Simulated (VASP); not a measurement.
Wanted: the native input for a VASP 6.6.1 run.

* Task: single point
* Functional: PBEsol
* Potentials or basis: VASP PAW PBE potentials, release 64 (V_sv, N)
* Cutoff: 520 eV
* k mesh: 12 × 12 × 12
* Occupations: gaussian, width 0.1 eV
* Spin: no spin polarisation
* Dipole correction: no
* Further INCAR settings: ALGO = Normal; EDIFF = 1e-06; NBANDS = 32

The structure of VN2 lies in POSCAR:

```
VN2
1.0
   -2.1684664404      2.1684664404      2.5118429997
    2.1684664404     -2.1684664404      2.5118429997
    2.1684664404      2.1684664404     -2.5118429997
V N
2 4
Direct
    0.2500000000      0.2500000000      0.0000000000
    0.7500000000      0.7500000000      0.0000000000
    0.1127060259      0.6127060259      0.7254120518
    0.6127060259      0.8872939741      0.5000000000
    0.8872939741      0.3872939741      0.2745879482
    0.3872939741      0.1127060259      0.5000000000
```

This cell differs from its parent crystal: volume scaled by 1.06, then relaxed in part.

The input as run:

INCAR

```
SYSTEM = VN2
PREC = Accurate
ENCUT = 520
EDIFF = 1E-6
ISMEAR = 0
SIGMA = 0.1
LREAL = .FALSE.
LASPH = .TRUE.
NELM = 100
ALGO = Normal
ISIF = 2
LWAVE = .FALSE.
LCHARG = .TRUE.
GGA = PS
LELF = .TRUE.
LVHAR = .TRUE.
NBANDS = 32
```

KPOINTS

```
Automatic mesh
0
G
  12 12 12
  0 0 0
```

Potentials or basis: VASP PAW PBE potentials, release 64 (V_sv, N).

The run is started by

```bash
$ cat potpaw_PBE.64/V_sv/POTCAR potpaw_PBE.64/N/POTCAR > POTCAR
$ mpirun -np 1 vasp_std > vasp.out
```

Results of the run:

```
Pressure               : -16.7 GPa
Largest force          : 0.088 eV/Å
Band gap on the k mesh : zero (band 23 reaches 11.15 eV, above the bottom of band 24 at 10.85 eV)
```

Caveat: the PAW data sets were made with another functional, which shifts forces and pressure a little; the run has no spin polarisation.

Wall time 3 min on 1 thread of Intel(R) Xeon(R) Platinum 8488C (Sapphire Rapids), on a shared host, peak memory 0.31 GiB.
